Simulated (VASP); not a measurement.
# Tl (I4/mmm) in VASP: notebook

Runs on Tl. Level: r2SCAN. Tasks: single point.

Program: VASP 6.6.1. These are calculated values, not measurements. Logs are shortened: lines on timing, memory, paths and dates and some standing lists are left out, and cuts for length are marked.

## (1) The cell of the first run

Symmetry: I4/mmm, No. 139, tetragonal system. Conventional cell: a = 3.882 Å, b = 3.882 Å, c = 3.921 Å, α = 90.00°, β = 90.00°, γ = 90.00°. Tl (site symmetry 4/mmm) has 14 Tl at 3.37 to 3.92 Å within 4.4 Å.

This isn't the form of Tl at room conditions, which is hcp.

## (2) Single point, r2SCAN (strain +0.0100 x Voigt [1, 0, 0, 0, 0, 0])

Input file POSCAR:

```
Tl
1.0
   -1.9604100000      1.9410000000      1.9410000000
    1.9604100000     -1.9410000000      1.9410000000
    1.9604100000      1.9410000000     -1.9410000000
Tl
1
Direct
    0.0000000000      0.0000000000      0.0000000000
```

Input file INCAR.step1:

```
PREC     = Accurate       # precision mode
ENCUT    = 520            # plane-wave cutoff, eV
ISMEAR   = 0              # smearing method
SIGMA    = 0.15           # smearing width, eV
LREAL    = False          # projectors in reciprocal space
LASPH    = True           # aspherical terms in the spheres
NELM     = 100            # most SCF steps
NBANDS   = 12             # bands
GGA      = PE             # functional
ALGO     = Normal         # electronic algorithm
EDIFF    = 1E-4           # SCF threshold, eV
LWAVE    = True           # write WAVECAR
LCHARG   = False          # write CHGCAR
```

Input file INCAR.step2:

```
PREC     = Accurate       # precision mode
ENCUT    = 520            # plane-wave cutoff, eV
EDIFF    = 1E-6           # SCF threshold, eV
ISMEAR   = 0              # smearing method
SIGMA    = 0.15           # smearing width, eV
LREAL    = False          # projectors in reciprocal space
LASPH    = True           # aspherical terms in the spheres
NELM     = 100            # most SCF steps
ALGO     = Normal         # electronic algorithm
ISIF     = 2              # what is computed and relaxed
LWAVE    = False          # write WAVECAR
LCHARG   = False          # write CHGCAR
METAGGA  = R2SCAN         # meta-GGA
LMIXTAU  = True         
NBANDS   = 12             # bands
ISTART   = 1
```

Input file KPOINTS:

```
regular mesh
0
Gamma
  18 18 18
```

Potentials or basis: VASP PAW PBE potentials, release 64 (Tl_d).

Launch:

```bash
$ cat potpaw_PBE.64/Tl_d/POTCAR > POTCAR
$ cp INCAR.step1 INCAR
$ mpirun -np 1 vasp_std > vasp.out
$ cp INCAR.step2 INCAR
$ mpirun -np 1 vasp_std > vasp.out
```

OUTCAR:

```text
PREC = Accurate
   ENCUT = 520
   EDIFF = 1E-6
   ISMEAR = 0
   LREAL = False
   LASPH = True
   NELM = 100
   ISIF = 2
   METAGGA = R2SCAN
   ISTART = 1

 ion  position               nearest neighbor table
   1  0.000  0.000  0.000-

  LATTYP: Found a body centered tetragonal cell.
 ALAT       =     3.8820000000
 C/A-ratio  =     1.0100000000

  Lattice vectors:

 A1 = (  -1.9604100000,   1.9410000000,  -1.9410000000)
 A2 = (  -1.9604100000,  -1.9410000000,   1.9410000000)
 A3 = (   1.9604100000,   1.9410000000,   1.9410000000)

Analysis of symmetry for initial positions (statically):
=====================================================================
 Subroutine PRICEL returns:
 Original cell was already a primitive cell.

 Routine SETGRP: Setting up the symmetry group for a
 body centered tetragonal supercell.

 Subroutine GETGRP returns: Found 16 space group operations
 (whereof 16 operations were pure point group operations)
 out of a pool of 16 trial point group operations.

The static configuration has the point symmetry D_4h.

Analysis of symmetry for dynamics (positions and initial velocities):
=====================================================================
 Subroutine PRICEL returns:
 Original cell was already a primitive cell.

 Routine SETGRP: Setting up the symmetry group for a
 body centered tetragonal supercell.

 Subroutine GETGRP returns: Found 16 space group operations
 (whereof 16 operations were pure point group operations)
 out of a pool of 16 trial point group operations.

The dynamic configuration has the point symmetry D_4h.

 Subroutine INISYM returns: Found 16 space group operations
 (whereof 16 operations are pure point group operations),
 and found     1 'primitive' translations

----------------------------------------------------------------------------------------

                                     Primitive cell

  volume of cell :      29.5432

  direct lattice vectors                    reciprocal lattice vectors
    -1.960410000  1.941000000  1.941000000     0.000000000  0.257599176  0.257599176
     1.960410000 -1.941000000  1.941000000     0.255048689  0.000000000  0.257599176
     1.960410000  1.941000000 -1.941000000     0.255048689  0.257599176  0.000000000

  length of vectors
     3.373154216  3.373154216  3.373154216     0.364300248  0.362501268  0.362501268

  position of ions in fractional coordinates (direct lattice)
     0.000000000  0.000000000  0.000000000

  ion indices of the primitive-cell ions
   primitive index   ion index
                 1           1

----------------------------------------------------------------------------------------

 KPOINTS: regular mesh

Automatic generation of k-mesh.
 Grid dimensions read from file:
 generate k-points for:   18   18   18

 Generating k-lattice:

  Cartesian coordinates                     Fractional coordinates (reciprocal lattice)
     0.000000000  0.014311065  0.014311065     0.055555556  0.000000000  0.000000000
     0.014169372  0.000000000  0.014311065     0.000000000  0.055555556  0.000000000
     0.014169372  0.014311065  0.000000000     0.000000000  0.000000000  0.055555556

  Length of vectors
     0.020238903  0.020138959  0.020138959

  Shift w.r.t. Gamma in fractional coordinates (k-lattice)
     0.000000000  0.000000000  0.000000000

 Subroutine IBZKPT returns following result:
 ===========================================

 Found    480 irreducible k-points:

 Following reciprocal coordinates:
            Coordinates               Weight
  0.000000  0.000000  0.000000      1.000000
  0.055556  0.000000  0.000000      4.000000
  0.111111  0.000000  0.000000      4.000000
  0.166667  0.000000  0.000000      4.000000
  0.222222  0.000000  0.000000      4.000000
  0.277778  0.000000  0.000000      4.000000
[... 16 lines left out ...]
  0.166667  0.111111  0.000000     16.000000
  0.222222  0.111111 -0.000000     16.000000
 [... further k-points ...]
   k-points           NKPTS =    480   k-points in BZ     NKDIM =    480   number of bands    NBANDS=     12
   number of dos      NEDOS =    301   number of ions     NIONS =      1
   total plane-waves  NPLWV =  21952
   dimension x,y,z NGX =    28 NGY =   28 NGZ =   28
   dimension x,y,z NGXF=    56 NGYF=   56 NGZF=   56
   ions per type =               1
   NGX,Y,Z   is equivalent  to a cutoff of  13.80, 13.80, 13.80 a.u.
   NGXF,Y,Z  is equivalent  to a cutoff of  27.60, 27.60, 27.60 a.u.
 SYSTEM =  unknown system
   PREC   = accura    normal or accurate (medium, high low for compatibility)
   ISTART =      1    job   : 0-new  1-cont  2-samecut
   ICHARG =      0    charge: 1-file 2-atom 10-const
   ISPIN  =      1    spin polarized calculation?
   LNONCOLLINEAR =      F non collinear calculations
   LSORBIT =      F    spin-orbit coupling
   LASPH  =      T    aspherical Exc in radial PAW
   ENCUT  =  520.0 eV  38.22 Ry    6.18 a.u.   6.27  6.27  6.27*2*pi/ulx,y,z
   NELM   =    100;   NELMIN=  2; NELMDL=  0     # of ELM steps
   EDIFF  = 0.1E-05   stopping-criterion for ELM
   LREAL  =      F    real-space projection
   EDIFFG = 0.1E-04   stopping-criterion for IOM
   NSW    =      0    number of steps for IOM
   IBRION =     -1    ionic relax: 0-MD 1-quasi-New 2-CG
   NFREE  =      0    steps in history (QN), initial steepest desc. (CG)
   ISIF   =      2    stress and relaxation
   ISYM   =      2    0-nonsym 1-usesym 2-fastsym
   POTIM  = 0.5000    time-step for ionic-motion
   TEBEG  =    0.0;   TEEND  =   0.0 temperature during run
   PSTRESS=    0.0 pullay stress
   NELECT =      13.0000    total number of electrons
   NUPDOWN=      -1.0000    fix difference up-down
   EMIN   =  10.00;   EMAX   =-10.00  energy-range for DOS
   EFERMI =   0.00;   METHOD = LEGACY
   ISMEAR =     0;   SIGMA  =   0.15  broadening in eV -4-tet -1-fermi 0-gaus
   EFERMI_NEDOS =   21; number of points for ismear=-14 and -15
   IALGO  =     38    algorithm
   IMIX   =      4    mixing-type and parameters
     AMIX     =   0.40;   BMIX     =  1.00
     AMIX_MAG =   1.60;   BMIX_MAG =  1.00
  volume/ion in A,a.u.               =      29.54       199.37
  Fermi-wavevector in a.u.,A,eV,Ry     =   1.245193  2.353073 21.095905  1.550505
  Thomas-Fermi vector in A             =   2.379426
   LORBIT       =      0    0 simple, 1 ext, 2 COOP (PROOUT), +10 PAW based schemes
   METAGGA = R2SCAN    functional components
   LHFCALC =     F    Hartree Fock is set to
   AEXX    =    0.0000 exact exchange contribution
   IVDW    =     0    specifies the selected vdW correction
   LEPSILON=     F    determine dielectric tensor
   LRPA    =     F    only Hartree local field effects (RPA)
 non-spin polarized calculation
 Gauss-broadening in eV      SIGMA  =   0.15
  energy-cutoff  :      520.00
  volume of cell :       29.54
 maximum number of plane-waves:       807
 NGX is ok and might be reduce to    28

 number of electron      13.0000003 magnetization

 Free energy of the ion-electron system (eV)
  ---------------------------------------------------
  ext. energy  EPLUGINS =         0.00000000
  ---------------------------------------------------
  free energy    TOTEN  =       -53.17566501 eV

  energy without entropy =      -53.17176534  energy(sigma->0) =      -53.17371518

 E-fermi :   6.2502     XC(G=0): -10.6439

 val. band max:        6.2488235681   @ k =   0.5000  -0.3333   0.3333
 cond. band min:       6.2507157480   @ k =  -0.3889   0.4444   0.2222
 fundamental gap:      0.0018921799
 Fermi energy:         6.2502477097

 k-point     1 :       0.0000    0.0000    0.0000
  band No.  band energies     occupation
      1      -6.0027      2.00000
      2      -6.0027      2.00000
      3      -5.9904      2.00000
      4      -5.5900      2.00000
      5      -5.5781      2.00000
      6      -4.0228      2.00000
      7      16.9394      0.00000
      8      17.0178      0.00000
      9      17.0178      0.00000
     10      19.1004      0.00000
     11      19.2273      0.00000
     12      19.2273      0.00000

 k-point     2 :       0.0556    0.0000    0.0000
  band No.  band energies     occupation
      1      -6.0081      2.00000
      2      -5.9862      2.00000
      3      -5.9834      2.00000
      4      -5.5898      2.00000
      5      -5.5839      2.00000
      6      -3.9520      2.00000
      7      16.2730      0.00000
      8      16.6695      0.00000
      9      16.8610      0.00000
     10      18.8385      0.00000
     11      19.0172      0.00000
     12      19.1953      0.00000

 k-point     3 :       0.1111    0.0000    0.0000
  band No.  band energies     occupation
      1      -6.0237      2.00000
      2      -5.9777      2.00000
      3      -5.9273      2.00000
      4      -5.5995      2.00000
      5      -5.5894      2.00000
      6      -3.7367      2.00000
      7      14.6021      0.00000
      8      16.0016      0.00000
      9      16.4180      0.00000
     10      18.2698      0.00000
     11      18.8115      0.00000
     12      19.2608      0.00000
[... 286 lines left out ...]
 k-point    23 :       0.1667    0.1111    0.0000
  band No.  band energies     occupation
      1      -6.0617      2.00000
      2      -5.9799      2.00000
      3      -5.7186      2.00000
      4      -5.6474      2.00000
      5      -5.5862      2.00000
      6      -2.6362      2.00000
      7      10.5343      0.00000
      8      12.9008      0.00000
      9      14.6439      0.00000
     10      18.2322      0.00000
     11      19.1774      0.00000
     12      19.9884      0.00000

 k-point    24 :       0.2222    0.1111   -0.0000
  band No.  band energies     occupation
      1      -6.0895      2.00000
      2      -5.9915      2.00000
      3      -5.6522      2.00000
      4      -5.6306      2.00000
      5      -5.5748      2.00000
      6      -1.9755      2.00000
      7       8.8646      0.00000
      8      12.0566      0.00000
      9      14.0727      0.00000
     10      17.9282      0.00000
     11      19.6599      0.00000
     12      19.9674      0.00000

 [... further k-points ...]

------------------------ aborting loop because EDIFF is reached ----------------------------------------

  FORCE on cell =-STRESS in cart. coord.  units (eV):
  Direction    XX          YY          ZZ          XY          YZ          ZX
  --------------------------------------------------------------------------------------
  -------------------------------------------------------------------------------------
  Total        0.0787025      0.0996637      0.0996637      0.0000000      0.0000000     -0.0000000
  in kB        4.2681631      5.4049227      5.4049227      0.0000000      0.0000000     -0.0000000
  external PRESSURE =       5.0260029 kB  Pullay stress =       0.0000000 kB

 VOLUME and BASIS-vectors are now :
 -----------------------------------------------------------------------------
  energy-cutoff  :      520.00
  volume of cell :       29.54
      direct lattice vectors                 reciprocal lattice vectors
    -1.960410000  1.941000000  1.941000000     0.000000000  0.257599176  0.257599176
     1.960410000 -1.941000000  1.941000000     0.255048689  0.000000000  0.257599176
     1.960410000  1.941000000 -1.941000000     0.255048689  0.257599176  0.000000000

 POSITION                                       TOTAL-FORCE (eV/Angst)
 -----------------------------------------------------------------------------------
      0.00000      0.00000      0.00000        -0.000000      0.000000     -0.000000
 -----------------------------------------------------------------------------------
    total drift:                               -0.000000     -0.000000     -0.000000

  FREE ENERGIE OF THE ION-ELECTRON SYSTEM (eV)
  ---------------------------------------------------
  free  energy   TOTEN  =       -53.1756650104 eV

  energy  without entropy=      -53.1717653407  energy(sigma->0) =      -53.17371518
```

Run time: 5.4 min. Hardware: 1 thread of Intel Xeon 6975P-C (Granite Rapids), shared host; peak memory 0.29 GiB.

What came out:

* Free energy: -53.1757 eV
* Pressure: 0.5 GPa
* Band gap on the k mesh: zero (an odd number of electrons rules out a gap without spin polarisation)

Levels at points of the mesh, in eV from the Fermi level:
```
           k point  band 3  band 4  band 5  band 6  band 7  band 8  band 9  band 10
(0.00, 0.00, 0.00)  -12.24  -11.84  -11.83  -10.27   10.69   10.77   10.77    12.85
(0.50, 0.00, 0.00)  -11.85  -11.83  -11.56   -5.31   -2.68    5.71    7.23    10.27
(0.00, 0.50, 0.00)  -11.87  -11.84  -11.56   -5.36   -2.71    5.85    7.40    10.44
(0.50, 0.50, 0.50)  -11.63  -11.63  -11.63   -1.95    1.30    1.50    1.50     6.75
```

Caveat: the cell differs from its parent crystal (strain +0.0100 x Voigt [1, 0, 0, 0, 0, 0]); the PAW data sets were made with another functional, which shifts forces and pressure a little; spin-orbit coupling is left out, which moves the levels of the heavy elements.

## (3) Single point, r2SCAN (strain +0.0200 x Voigt [1, 0, 0, 0, 0, 0])

Input file POSCAR:

```
Tl
1.0
   -1.9798200000      1.9410000000      1.9410000000
    1.9798200000     -1.9410000000      1.9410000000
    1.9798200000      1.9410000000     -1.9410000000
Tl
1
Direct
    0.0000000000      0.0000000000      0.0000000000
```

Input file INCAR.step1:

```
  ALGO = Normal
  EDIFF = 1E-4
  ENCUT = 520
  GGA = PE
  ISMEAR = 0
  LASPH = T
  LCHARG = F
  LREAL = F
  LWAVE = T
  NBANDS = 12
  NELM = 80
  PREC = Accurate
  SIGMA = 0.15
```

Input file INCAR.step2:

```
  ALGO = Normal
  EDIFF = 1E-6
  ENCUT = 520
  ISIF = 2
  ISMEAR = 0
  ISTART = 1
  LASPH = T
  LCHARG = T
  LELF = T
  LMIXTAU = T
  LREAL = F
  LVHAR = T
  LWAVE = F
  METAGGA = R2SCAN
  NBANDS = 12
  NELM = 80
  PREC = Accurate
  SIGMA = 0.15
```

Input file KPOINTS:

```
k-points
0
Gamma
  18 18 18
```

Potentials or basis: VASP PAW PBE potentials, release 64 (Tl_d).

Launch:

```bash
$ cat potpaw_PBE.64/Tl_d/POTCAR > POTCAR
$ cp INCAR.step1 INCAR
$ mpirun -np 1 vasp_std > vasp.out
$ cp INCAR.step2 INCAR
$ mpirun -np 1 vasp_std > vasp.out
```

Run time: 5.1 min. Hardware: 1 thread of Intel Xeon 6975P-C (Granite Rapids), shared host; peak memory 0.29 GiB.

Results (log left out):

```yaml
Free_energy: -53.1762 eV
Pressure: 0.2 GPa
Band_gap_on_the_k_mesh: zero (an odd number of electrons rules out a gap without spin polarisation)
```

Stress tensor (GPa, compression positive):
```
0.01 0.00 0.00
0.00 0.25 0.00
0.00 0.00 0.25
```

Levels at points of the mesh, in eV from the Fermi level:
```tsv
k point	band 2	band 3	band 4	band 5	band 6	band 7	band 8	band 9	band 10	band 11
(0.00, 0.00, 0.00)	-12.25	-12.22	-11.85	-11.82	-10.21	10.53	10.67	10.67	12.74	13.00
(0.50, 0.00, 0.00)	-12.36	-11.84	-11.83	-11.56	-5.28	-2.62	5.58	7.07	10.08	11.31
(0.00, 0.50, 0.00)	-12.36	-11.88	-11.83	-11.57	-5.39	-2.68	5.84	7.41	10.42	11.60
(0.50, 0.50, 0.50)	-12.42	-11.64	-11.63	-11.63	-2.02	1.18	1.56	1.56	6.67	6.89
```

Caveat: the cell differs from its parent crystal (strain +0.0200 x Voigt [1, 0, 0, 0, 0, 0]); the PAW data sets were made with another functional, which shifts forces and pressure a little; spin-orbit coupling is left out, which moves the levels of the heavy elements.

(Part 1 of 2 ends here.)

The gap in the log of VASP goes by the Fermi energy; the results here count the filled bands.